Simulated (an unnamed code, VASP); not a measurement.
**Na2YB2: VASP beside the unnamed code**

```
CELL_PARAMETERS angstrom
0.00000 4.90681 3.05170
0.00000 -4.90681 3.05170
5.74787 0.00000 -3.05170
ATOMIC_POSITIONS crystal
Na 0.74763 0.49763 0.99526
Na 0.00237 0.75237 0.50474
Na 0.25237 0.50237 0.00474
Na 0.99763 0.24763 0.49526
B 0.69600 0.80400 0.25000
B 0.05400 0.44600 0.25000
B 0.30400 0.19600 0.75000
B 0.94600 0.55400 0.75000
Y 0.37500 0.12500 0.25000
Y 0.62500 0.87500 0.75000
```

Alike in both runs: task single point; functional PBEsol; k mesh 4 × 4 × 4; occupations gaussian, width 0.1941 eV; collinear spin.

|  | VASP | unnamed code |
| --- | --- | --- |
| version | VASP 6.6.1 | unnamed code |
| potentials or method | VASP PAW PBE potentials, release 64 (Na_pv, B, Y_sv) | PAW plane waves |
| plane-wave cutoff (eV) | 520 | 420 |
| valence electrons in the cell | 62 | 70 |

The unnamed code gave:

- gap on the k mesh at the Fermi level (eV): none
- pressure (GPa): 8.3
- traceless stress, the component that is largest in VASP (GPa): 2.65
- rms of the force components (eV/Å): 0.526
- net moment per atom (μB): 0.00

**Question.** Which values does VASP return?

**Answer.** gap on the k mesh at the Fermi level (eV): none; pressure (GPa): 8.5; traceless stress, the component that is largest in VASP (GPa): 2.65; rms of the force components (eV/Å): 0.530; net moment per atom (μB): 0.00.

VASP's potentials were made for PBE, not for PBEsol. Atom by atom the forces differ by 0.004 eV/Å (rms over components). A gap of «none» marks a metal or a gap that the smearing closes. With one functional, cell and mesh, what is left measures potentials, basis and numerics. VASP's potentials hold 62 valence electrons a cell and the unnamed code's 70, so a difference there can come from the potentials and not from the codes. The unnamed code's warnings: given moment on shells, seeded moment not kept.

Run times:

|  | VASP | unnamed code |
| --- | --- | --- |
| wall time | not given | 30 s |
| run on | 1 core | 1 thread |
| processor | Intel Xeon 8259CL | Intel Xeon 6975P-C (Granite Rapids) |
| launch command | `mpirun -np 1 vasp_std > vasp.out` | `dft run input.yaml --threads 1 --pin off --max-ram 2560MiB --backend cpu --events-out ev --progress --plain --runs-dir out` |

Each run was timed once on a host shared with other jobs, which can slow it. A time includes anything else that the run computed. The unnamed code was a development build. These times show the scale of the cost.
